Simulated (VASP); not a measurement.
Crystal: AgRh4.

```
CELL_PARAMETERS angstrom
-2.63292 2.63292 2.63292
2.63292 -2.63292 2.63292
2.63292 2.63292 -2.63292
ATOMIC_POSITIONS crystal
Ag 0.00000 0.00000 0.00000
Rh 0.00000 0.00000 0.50000
Rh 0.00000 0.50000 0.00000
Rh 0.50000 0.00000 0.00000
Rh 0.50000 0.50000 0.50000
```

The cell was generated, and may not be a known phase.

| Property | Result |
| --- | --- |
| Program | VASP 6.6.1 |
| Task | relaxation of cell and atoms |
| Functional | PBE |
| Potentials or basis | VASP PAW PBE potentials, release 64 (Ag, Rh_pv) |
| Cutoff | 600 eV |
| k mesh | 6 × 6 × 6 |
| Occupations | gaussian, width 0.1 eV |
| Spin | no spin polarisation |

At the start: pressure 63.7 GPa; volume 14.60 Å³/atom.

How do energy, volume and symmetry change on relaxing?

Over 5 steps the energy falls by 651.6 meV/atom and the volume is 18.85 Å³/atom (+29.1 %); space group Im-3m (No. 229, to 0.1 Å) before and after.

The path:
```tsv
step	energy change (eV)	largest force (eV/Å)	pressure (GPa)	volume (Å³)
1	0.0000	0.0000	63.70	73.01
2	2.0835	0.0000	-17.28	153.13
3	-3.2014	0.0000	-4.58	98.09
4	-3.2501	0.0000	-1.81	95.68
5	-3.2582	0.0000	0.02	94.25
```

Final structure:
```yaml
crystal:
  lattice:
    - [-2.86682, 2.86682, 2.86682]
    - [2.86682, -2.86682, 2.86682]
    - [2.86682, 2.86682, -2.86682]
  atoms:
    - { symbol: Ag, position: [0.00000, 0.00000, 0.00000] }
    - { symbol: Rh, position: [0.00000, 0.00000, 0.50000] }
    - { symbol: Rh, position: [0.00000, 0.50000, 0.00000] }
    - { symbol: Rh, position: [0.50000, 0.00000, 0.00000] }
    - { symbol: Rh, position: [0.50000, 0.50000, 0.50000] }
```

Caveat: the volume moved by over 15 % at a fixed basis, so the end points are rough.

Run time: the PBE cell relaxation behind this (5 atoms in its input) took 6.7 min on one MPI rank of Intel Xeon Platinum 8259CL (Skylake/Cascade Lake). Launch command: `mpirun -np 1 vasp_std > vasp.out`. The host was shared, so the time is rough.
